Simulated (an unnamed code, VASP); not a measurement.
# Eu in VASP and in the unnamed code

```
CELL_PARAMETERS angstrom
-2.19252 2.19252 2.19252
2.19252 -2.19252 2.19252
2.19252 2.19252 -2.19252
ATOMIC_POSITIONS crystal
Eu 0.00000 0.00000 0.00000
```

Alike in both runs: functional PBE; k mesh 14 × 14 × 14; occupations gaussian, width 0.1 eV; collinear spin.

The unnamed code relaxed the structure, and its values are those at the end. VASP's run is a single point on that final structure, the one shown.

|  | VASP | unnamed code |
| --- | --- | --- |
| version | VASP 6.6.1 | unnamed code |
| potentials or method | VASP PAW PBE potentials, release 64 (Eu) | scalar-relativistic, plane waves, PAW |
| plane-wave cutoff (eV) | 520 | 420 |
| valence electrons in the cell | 17 | 17 |

VASP gave:

- gap on the k mesh at the Fermi level (eV): none
- pressure (GPa): -0.3
- net moment per atom (μB): 7.25
- size of the moment on the site where the two differ most (μB): 6.66

Task: Which values does the unnamed code return?

Result: gap on the k mesh at the Fermi level (eV): none; pressure (GPa): 0.0; net moment per atom (μB): 7.25; size of the moment on the site where the two differ most (μB): 7.01.

Site moments also hang on the region over which each program counts them. A gap of «none» marks a metal or a gap that the smearing closes. With one functional, cell and mesh, what is left measures potentials, basis and numerics. The unnamed code's warnings: given moment on shells.

Neither program's run includes spin-orbit coupling.

Time and hardware:

- unnamed code: 7.1 s of wall time on 4 threads of an Arm Neoverse V1, started by `dft run input.yaml --threads 4 --pin off --max-ram 10240MiB --backend cpu --events-out ev --progress --plain --runs-dir out`.

Each time is that of a single run on a shared host, so it is rough. The unnamed code's time covers its whole relaxation, of 2 steps. The unnamed code was a development build. These times show the scale of the cost.
